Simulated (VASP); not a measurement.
# Pt (Fm-3m) in VASP: further runs

The runs below take Pt through single point, with BLYP.

Program: VASP 6.6.1. These are calculated values, not measurements. Logs are shortened: lines on timing, memory, paths and dates and some standing lists are left out, and cuts for length are marked.

**1. The cell of the first run**

It takes space group Fm-3m (No. 225, cubic). Conventional cell: a = 4.207 Å, b = 4.207 Å, c = 4.207 Å, α = 90.00°, β = 90.00°, γ = 90.00°. Within 3.9 Å of Pt (site symmetry m-3m) lie 12 Pt at 2.97 Å.

**2. Single point, BLYP, collinear spin (18.62 Å³/atom)**

File INCAR:

```
SYSTEM = Pt
AGGAC = 1.0 ; AGGAX = 1.0
ALDAC = 0.0 ; ALDAX = 1.0
ALGO = Normal ; EDIFF = 1E-6
ENCUT = 520 ; GGA = B5
ISIF = 2 ; ISMEAR = -1
ISPIN = 2 ; LASPH = .TRUE.
LCHARG = .FALSE. ; LMAXMIX = 4
LORBIT = 11 ; LREAL = .FALSE.
LWAVE = .FALSE. ; MAGMOM = 1
NBANDS = 15 ; NELM = 150
PREC = Accurate ; SIGMA = 0.05
```

File KPOINTS:

```
k-points
0
G
  22 22 22
  0 0 0
```

File POSCAR:

```
Pt
1.0
    0.0000000000      2.1035225499      2.1035225499
    2.1035225499      0.0000000000      2.1035225499
    2.1035225499      2.1035225499      0.0000000000
Pt
1
Direct
    0.0000000000      0.0000000000      0.0000000000
```

Potentials or basis: VASP PAW PBE potentials, release 64 (Pt).

On the command line:

```bash
$ cat potpaw_PBE.64/Pt/POTCAR > POTCAR
$ mpirun -np 1 vasp_std > vasp.out
```

OUTCAR:

```text
SYSTEM = Pt
   EDIFF = 1E-6
   ENCUT = 520
   GGA = B5
   ISIF = 2
   ISMEAR = -1
   ISPIN = 2
   LASPH = .TRUE.
   LORBIT = 11
   LREAL = .FALSE.
   NELM = 150
   PREC = Accurate

 ion  position               nearest neighbor table
   1  0.000  0.000  0.000-

  LATTYP: Found a face centered cubic cell.
 ALAT       =     4.2070450998

  Lattice vectors:

 A1 = (   0.0000000000,   2.1035225499,   2.1035225499)
 A2 = (   2.1035225499,   0.0000000000,   2.1035225499)
 A3 = (   2.1035225499,   2.1035225499,   0.0000000000)

Analysis of symmetry for initial positions (statically):
=====================================================================
 Subroutine PRICEL returns:
 Original cell was already a primitive cell.

 Routine SETGRP: Setting up the symmetry group for a
 face centered cubic supercell.

 Subroutine GETGRP returns: Found 48 space group operations
 (whereof 48 operations were pure point group operations)
 out of a pool of 48 trial point group operations.

The static configuration has the point symmetry O_h .

Analysis of symmetry for dynamics (positions and initial velocities):
=====================================================================
 Subroutine PRICEL returns:
 Original cell was already a primitive cell.

 Routine SETGRP: Setting up the symmetry group for a
 face centered cubic supercell.

 Subroutine GETGRP returns: Found 48 space group operations
 (whereof 48 operations were pure point group operations)
 out of a pool of 48 trial point group operations.

The dynamic configuration has the point symmetry O_h .

Analysis of structural, dynamic, and magnetic symmetry:
=====================================================================
 Subroutine PRICEL returns:
 Original cell was already a primitive cell.

 Routine SETGRP: Setting up the symmetry group for a
 face centered cubic supercell.

 Subroutine GETGRP returns: Found 48 space group operations
 (whereof 48 operations were pure point group operations)
 out of a pool of 48 trial point group operations.

The overall configuration has the point symmetry O_h .

 Subroutine INISYM returns: Found 48 space group operations
 (whereof 48 operations are pure point group operations),
 and found     1 'primitive' translations

----------------------------------------------------------------------------------------

                                     Primitive cell

  volume of cell :      18.6154

  direct lattice vectors                    reciprocal lattice vectors
     0.000000000  2.103522550  2.103522550    -0.237696525  0.237696525  0.237696525
     2.103522550  0.000000000  2.103522550     0.237696525 -0.237696525  0.237696525
     2.103522550  2.103522550  0.000000000     0.237696525  0.237696525 -0.237696525

  length of vectors
     2.974830119  2.974830119  2.974830119     0.411702458  0.411702458  0.411702458

  position of ions in fractional coordinates (direct lattice)
     0.000000000  0.000000000  0.000000000

  ion indices of the primitive-cell ions
   primitive index   ion index
                 1           1

----------------------------------------------------------------------------------------

 KPOINTS: k-points

Automatic generation of k-mesh.
 Grid dimensions read from file:
 generate k-points for:   22   22   22

 Generating k-lattice:

  Cartesian coordinates                     Fractional coordinates (reciprocal lattice)
    -0.010804387  0.010804387  0.010804387     0.045454545  0.000000000  0.000000000
     0.010804387 -0.010804387  0.010804387     0.000000000  0.045454545  0.000000000
     0.010804387  0.010804387 -0.010804387     0.000000000  0.000000000  0.045454545

  Length of vectors
     0.018713748  0.018713748  0.018713748

  Shift w.r.t. Gamma in fractional coordinates (k-lattice)
     0.000000000  0.000000000  0.000000000

 Subroutine IBZKPT returns following result:
 ===========================================

 Found    328 irreducible k-points:

 Following reciprocal coordinates:
            Coordinates               Weight
  0.000000  0.000000  0.000000      1.000000
  0.045455  0.000000  0.000000      8.000000
  0.090909  0.000000  0.000000      8.000000
  0.136364  0.000000  0.000000      8.000000
  0.181818  0.000000  0.000000      8.000000
  0.227273  0.000000  0.000000      8.000000
[... 16 lines left out ...]
  0.500000  0.045455  0.000000     24.000000
 -0.454545  0.045455  0.000000     24.000000
 [... further k-points ...]
   k-points           NKPTS =    328   k-points in BZ     NKDIM =    328   number of bands    NBANDS=     15
   number of dos      NEDOS =    301   number of ions     NIONS =      1
   total plane-waves  NPLWV =  13824
   dimension x,y,z NGX =    24 NGY =   24 NGZ =   24
   dimension x,y,z NGXF=    48 NGYF=   48 NGZF=   48
   ions per type =               1
   NGX,Y,Z   is equivalent  to a cutoff of  13.41, 13.41, 13.41 a.u.
   NGXF,Y,Z  is equivalent  to a cutoff of  26.82, 26.82, 26.82 a.u.
 SYSTEM =  Pt
   PREC   = accura    normal or accurate (medium, high low for compatibility)
   ISTART =      0    job   : 0-new  1-cont  2-samecut
   ICHARG =      2    charge: 1-file 2-atom 10-const
   ISPIN  =      2    spin polarized calculation?
   LNONCOLLINEAR =      F non collinear calculations
   LSORBIT =      F    spin-orbit coupling
   LASPH  =      T    aspherical Exc in radial PAW
   ENCUT  =  520.0 eV  38.22 Ry    6.18 a.u.   5.53  5.53  5.53*2*pi/ulx,y,z
   NELM   =    150;   NELMIN=  2; NELMDL= -5     # of ELM steps
   EDIFF  = 0.1E-05   stopping-criterion for ELM
   LREAL  =      F    real-space projection
   EDIFFG = 0.1E-04   stopping-criterion for IOM
   NSW    =      0    number of steps for IOM
   IBRION =     -1    ionic relax: 0-MD 1-quasi-New 2-CG
   NFREE  =      0    steps in history (QN), initial steepest desc. (CG)
   ISIF   =      2    stress and relaxation
   ISYM   =      2    0-nonsym 1-usesym 2-fastsym
   POTIM  = 0.5000    time-step for ionic-motion
   TEBEG  =    0.0;   TEEND  =   0.0 temperature during run
   PSTRESS=    0.0 pullay stress
   NELECT =      10.0000    total number of electrons
   NUPDOWN=      -1.0000    fix difference up-down
   EMIN   =  10.00;   EMAX   =-10.00  energy-range for DOS
   EFERMI =   0.00;   METHOD = LEGACY
   ISMEAR =    -1;   SIGMA  =   0.05  broadening in eV -4-tet -1-fermi 0-gaus
   EFERMI_NEDOS =   21; number of points for ismear=-14 and -15
   IALGO  =     38    algorithm
   IMIX   =      4    mixing-type and parameters
     AMIX     =   0.40;   BMIX     =  1.00
     AMIX_MAG =   1.60;   BMIX_MAG =  1.00
  volume/ion in A,a.u.               =      18.62       125.62
  Fermi-wavevector in a.u.,A,eV,Ry     =   1.330815  2.514876 24.096848  1.771068
  Thomas-Fermi vector in A             =   2.459873
   LORBIT       =     11    0 simple, 1 ext, 2 COOP (PROOUT), +10 PAW based schemes
   GGA     = B5    functional components
   LHFCALC =     F    Hartree Fock is set to
   AEXX    =    0.0000 exact exchange contribution
   IVDW    =     0    specifies the selected vdW correction
   LEPSILON=     F    determine dielectric tensor
   LRPA    =     F    only Hartree local field effects (RPA)
 spin polarized calculation
  energy-cutoff  :      520.00
  volume of cell :       18.62
 maximum number of plane-waves:       531
 NGX is ok and might be reduce to    24

 number of electron      10.0000000 magnetization       1.0000000

 number of electron       9.9999999 magnetization       0.0031111

 number of electron       9.9999999 magnetization      -0.0014061

 Free energy of the ion-electron system (eV)
  ---------------------------------------------------
  ext. energy  EPLUGINS =         0.00000000
  ---------------------------------------------------
  free energy    TOTEN  =        -4.90402346 eV

  energy without entropy =       -4.88336410  energy(sigma->0) =       -4.89369378

 E-fermi :   8.1917     XC(G=0): -11.5970

 val. band max:        8.1916704392   @ k =  -0.3636   0.3636   0.1364
 cond. band min:       8.1920158319   @ k =  -0.3636   0.4091   0.0455
 fundamental gap:      0.0003453927
 Fermi energy:         8.1916816723

 spin component 1

 k-point     1 :       0.0000    0.0000    0.0000
  band No.  band energies     occupation
      1       0.2683      1.00000
      2       5.5082      1.00000
      3       5.5082      1.00000
      4       5.5082      1.00000
      5       7.0226      1.00000
      6       7.0226      1.00000
      7      23.4906      0.00000
      8      27.1087      0.00000
      9      27.1087      0.00000
     10      27.1087      0.00000
     11      32.2422      0.00000
     12      36.3674      0.00000
     13      36.3674      0.00000
     14      36.3674      0.00000
[... 401 lines left out ...]
      2       5.4592      1.00000
      3       5.5259      1.00000
      4       7.7255      0.99991
      5       8.1387      0.74265
      6       9.1151      0.00000
      7      12.8951      0.00000
      8      23.1322      0.00000
      9      25.3015      0.00000
     10      25.7339      0.00000
     11      33.3664      0.00000
     12      33.5065      0.00000
     13      34.7001      0.00000
     14      39.2170      0.00000
     15      39.4796      0.00000

 [... further k-points ...]

 spin component 2

 k-point     1 :       0.0000    0.0000    0.0000
  band No.  band energies     occupation
      1       0.2682      1.00000
      2       5.5074      1.00000
      3       5.5074      1.00000
      4       5.5074      1.00000
      5       7.0218      1.00000
      6       7.0218      1.00000
      7      23.4904      0.00000
      8      27.1086      0.00000
      9      27.1086      0.00000
     10      27.1086      0.00000
     11      32.2422      0.00000
     12      36.3672      0.00000
     13      36.3672      0.00000
     14      36.3672      0.00000
[... 401 lines left out ...]
      2       5.4584      1.00000
      3       5.5251      1.00000
      4       7.7248      0.99991
      5       8.1378      0.74609
      6       9.1147      0.00000
      7      12.8944      0.00000
      8      23.1322      0.00000
      9      25.3013      0.00000
     10      25.7337      0.00000
     11      33.3663      0.00000
     12      33.5064      0.00000
     13      34.6999      0.00000
     14      39.2166      0.00000
     15      39.4792      0.00000

 [... further k-points ...]

------------------------ aborting loop because EDIFF is reached ----------------------------------------

  FORCE on cell =-STRESS in cart. coord.  units (eV):
  Direction    XX          YY          ZZ          XY          YZ          ZX
  --------------------------------------------------------------------------------------
  -------------------------------------------------------------------------------------
  Total       -1.8331106     -1.8331106     -1.8331106      0.0000000      0.0000000     -0.0000000
  in kB     -157.7712071   -157.7712071   -157.7712071      0.0000000      0.0000000     -0.0000000
  external PRESSURE =    -157.7712071 kB  Pullay stress =       0.0000000 kB

 VOLUME and BASIS-vectors are now :
 -----------------------------------------------------------------------------
  energy-cutoff  :      520.00
  volume of cell :       18.62
      direct lattice vectors                 reciprocal lattice vectors
     0.000000000  2.103522550  2.103522550    -0.237696525  0.237696525  0.237696525
     2.103522550  0.000000000  2.103522550     0.237696525 -0.237696525  0.237696525
     2.103522550  2.103522550  0.000000000     0.237696525  0.237696525 -0.237696525

 POSITION                                       TOTAL-FORCE (eV/Angst)
 -----------------------------------------------------------------------------------
      0.00000      0.00000      0.00000        -0.000000      0.000000     -0.000000
 -----------------------------------------------------------------------------------
    total drift:                               -0.000000     -0.000000     -0.000000

  FREE ENERGIE OF THE ION-ELECTRON SYSTEM (eV)
  ---------------------------------------------------
  free  energy   TOTEN  =        -4.9040234569 eV

  energy  without entropy=       -4.8833641018  energy(sigma->0) =       -4.89369378

 total charge

# of ion       s       p       d       tot
------------------------------------------
    1        0.551   0.370   8.000   8.922

 magnetization (x)

# of ion       s       p       d       tot
------------------------------------------
    1        0.000   0.000  -0.001  -0.001
```

Wall time 3 min (1 thread of Intel Xeon Platinum 8275CL at 3.00GHz (Skylake/Cascade Lake), shared host); peak memory 0.26 GiB.

What came out:

```
Free energy                                           : -4.9040 eV
Pressure                                              : -15.8 GPa
Band gap on the k mesh                                : zero (filled and empty bands overlap)
Net moment                                            : 0.00 μB per cell
Valence electrons inside the program's atomic spheres : Pt 8.92
```

Caveat: the cell stands under tension; the PAW data sets were made with another functional, which shifts forces and pressure a little; spin-orbit coupling is left out, which moves the levels of the heavy elements.

**3. Single point, BLYP, collinear spin (17.29 Å³/atom)**

This run uses another cell than the first one, of 17.29 Å³/atom.

File INCAR:

```
SYSTEM = Pt
PREC = Accurate
ENCUT = 520
EDIFF = 1E-6
ISMEAR = -1
SIGMA = 0.05
LREAL = .FALSE.
LASPH = .TRUE.
NELM = 150
ALGO = Normal
ISIF = 2
LWAVE = .FALSE.
LCHARG = .TRUE.
ISPIN = 2
MAGMOM = 1
LORBIT = 11
LMAXMIX = 4
GGA = B5
ALDAX = 1.0
AGGAX = 1.0
AGGAC = 1.0
ALDAC = 0.0
LELF = .TRUE.
LVHAR = .TRUE.
NBANDS = 15
```

File KPOINTS:

```
regular mesh
0
G
  22 22 22
  0 0 0
```

File POSCAR:

```
Pt
1.0
    0.0000000000      2.0521965077      2.0521965077
    2.0521965077      0.0000000000      2.0521965077
    2.0521965077      2.0521965077      0.0000000000
Pt
1
Direct
    0.0000000000      0.0000000000      0.0000000000
```

Potentials or basis: VASP PAW PBE potentials, release 64 (Pt).

On the command line:

```bash
$ cat potpaw_PBE.64/Pt/POTCAR > POTCAR
$ mpirun -np 1 vasp_std > vasp.out
```

Wall time 64 s (1 thread of Intel Xeon 6975P-C (Granite Rapids), shared host); peak memory 0.25 GiB.

It converged, with:

* Free energy: -4.9980 eV
* Pressure: -6.2 GPa
* Band gap on the k mesh: zero (filled and empty bands overlap)
* Net moment: 0.00 μB per cell
* Valence electrons inside the program's atomic spheres: Pt 9.04

Levels at points of the mesh, in eV from the Fermi level:
Spin up:
| k point | band 1 | band 2 | band 3 | band 4 | band 5 | band 6 | band 7 | band 8 | band 9 | band 10 |
| --- | --- | --- | --- | --- | --- | --- | --- | --- | --- | --- |
| (0.00, 0.00, 0.00) | -8.62 | -3.03 | -3.03 | -3.03 | -1.32 | -1.32 | 15.23 | 19.27 | 19.27 | 19.27 |
| (0.50, 0.00, 0.00) | -5.96 | -3.07 | -3.07 | 0.02 | 0.02 | 0.34 | 4.90 | 14.79 | 18.04 | 18.04 |
| (0.50, 0.50, 0.00) | -5.64 | -5.29 | -0.01 | 0.38 | 0.38 | 2.27 | 7.50 | 11.07 | 11.07 | 18.96 |
Spin down:
| k point | band 2 | band 3 | band 4 | band 5 | band 6 | band 7 | band 8 | band 9 |
| --- | --- | --- | --- | --- | --- | --- | --- | --- |
| (0.00, 0.00, 0.00) | -3.03 | -3.03 | -3.03 | -1.32 | -1.32 | 15.23 | 19.27 | 19.27 |
| (0.50, 0.00, 0.00) | -3.07 | -3.07 | 0.02 | 0.02 | 0.34 | 4.90 | 14.79 | 18.04 |
| (0.50, 0.50, 0.00) | -5.29 | -0.01 | 0.38 | 0.38 | 2.27 | 7.50 | 11.07 | 11.07 |

Caveat: the cell stands under tension; the PAW data sets were made with another functional, which shifts forces and pressure a little; spin-orbit coupling is left out, which moves the levels of the heavy elements.

**4. Single point, BLYP, collinear spin (17.95 Å³/atom)**

This run uses another cell than the first one, of 17.95 Å³/atom.

File INCAR:

```
PREC = Accurate
ENCUT = 520
EDIFF = 1E-7
ISMEAR = -1
SIGMA = 0.05
LREAL = False
LASPH = True
NELM = 150
ALGO = Normal
ISIF = 2
LWAVE = False
LCHARG = False
ISPIN = 2
MAGMOM = 1
LORBIT = 11
LMAXMIX = 4
GGA = B5
ALDAX = 1.0
AGGAX = 1.0
AGGAC = 1.0
ALDAC = 0.0
NBANDS = 15
```

File KPOINTS:

```
regular mesh
0
Gamma
  22 22 22
```

File POSCAR:

```
Pt
1.0
    0.0000000000      2.0781764367      2.0781764367
    2.0781764367      0.0000000000      2.0781764367
    2.0781764367      2.0781764367      0.0000000000
Pt
1
Direct
    0.0000000000      0.0000000000      0.0000000000
```

On the command line:

```bash
$ cat potpaw_PBE.64/Pt/POTCAR > POTCAR
$ mpirun -np 1 vasp_std > vasp.out
```

It took 64 s on 1 thread of Intel Xeon 6975P-C (Granite Rapids), shared host; peak memory 0.25 GiB.

The run converged. Its results:

```
Free energy                                           : -4.9609 eV
Pressure                                              : -11.6 GPa
Band gap on the k mesh                                : zero (filled and empty bands overlap)
Net moment                                            : 0.00 μB per cell
Valence electrons inside the program's atomic spheres : Pt 8.98
```

Levels at points of the mesh, in eV from the Fermi level:
Spin up:
| k point | band 3 | band 4 | band 5 | band 6 | band 7 | band 8 |
| --- | --- | --- | --- | --- | --- | --- |
| (0.00, 0.00, 0.00) | -2.85 | -2.85 | -1.24 | -1.24 | 15.27 | 19.10 |
| (0.50, 0.00, 0.00) | -2.88 | 0.02 | 0.02 | 0.48 | 4.65 | 14.83 |
| (0.50, 0.50, 0.00) | -0.02 | 0.35 | 0.35 | 2.33 | 7.15 | 10.93 |
Spin down:
| k point | band 2 | band 3 | band 4 | band 5 | band 6 | band 7 | band 8 | band 9 |
| --- | --- | --- | --- | --- | --- | --- | --- | --- |
| (0.00, 0.00, 0.00) | -2.85 | -2.85 | -2.85 | -1.24 | -1.24 | 15.27 | 19.10 | 19.10 |
| (0.50, 0.00, 0.00) | -2.88 | -2.88 | 0.02 | 0.02 | 0.48 | 4.65 | 14.83 | 17.74 |
| (0.50, 0.50, 0.00) | -4.97 | -0.02 | 0.35 | 0.35 | 2.33 | 7.15 | 10.93 | 10.93 |

Caveat: the cell stands under tension; the PAW data sets were made with another functional, which shifts forces and pressure a little; spin-orbit coupling is left out, which moves the levels of the heavy elements.

(Part 1 of 2 ends here.)
